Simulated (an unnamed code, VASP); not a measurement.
Two plane-wave programs on TePb4Se3

```
CELL_PARAMETERS angstrom
4.47167 0.00000 0.00000
0.00000 4.47167 0.00000
0.00000 0.00000 12.63381
ATOMIC_POSITIONS crystal
Te 0.00000 0.00000 0.00000
Pb 0.00000 0.00000 0.74213
Pb 0.50000 0.50000 0.00000
Pb 0.00000 0.00000 0.25787
Pb 0.50000 0.50000 0.50000
Se 0.50000 0.50000 0.25244
Se 0.00000 0.00000 0.50000
Se 0.50000 0.50000 0.74756
```

Alike in both runs: functional PBE; k mesh 4 × 4 × 2; occupations gaussian, width 0.1 eV; no spin polarisation.

The unnamed code relaxed the structure, and its values are those at the end. VASP's run is a single point on that final structure, the one shown.

```csv
,VASP,unnamed code
version,VASP 6.6.1,unnamed code
potentials or method,"VASP PAW PBE potentials, release 64 (Te, Pb_d, Se)","scalar-relativistic, plane waves, PAW"
plane-wave cutoff (eV),520,420
valence electrons in the cell,80,120
```

```csv
,VASP,unnamed code,unnamed code less VASP
gap on the k mesh at the Fermi level (eV),0.28,0.27,-0.004
least direct gap on the mesh (eV),0.28,0.27,-0.004
pressure (GPa),-0.1,-0.1,+0.02
rms of the force components (eV/Å),0.005,0.005,-0.0004
```

With one functional, cell and mesh, what is left measures potentials, basis and numerics. VASP's potentials hold 80 valence electrons a cell and the unnamed code's 120, so a difference there can come from the potentials and not from the codes.

Spin-orbit coupling is off throughout.

How long it took:

- unnamed code: 128 s of wall time on 1 thread of an Intel Xeon at 2.5 GHz (Skylake/Cascade Lake), started by `dft run input.yaml --threads 1 --pin off --max-ram 2560MiB --backend cpu --events-out ev --progress --plain --runs-dir out`.

Each time is that of a single run on a host shared with other jobs, which can slow it. The unnamed code's time covers its whole relaxation, of 4 steps. The unnamed code was a development build. These times show the scale of the cost.
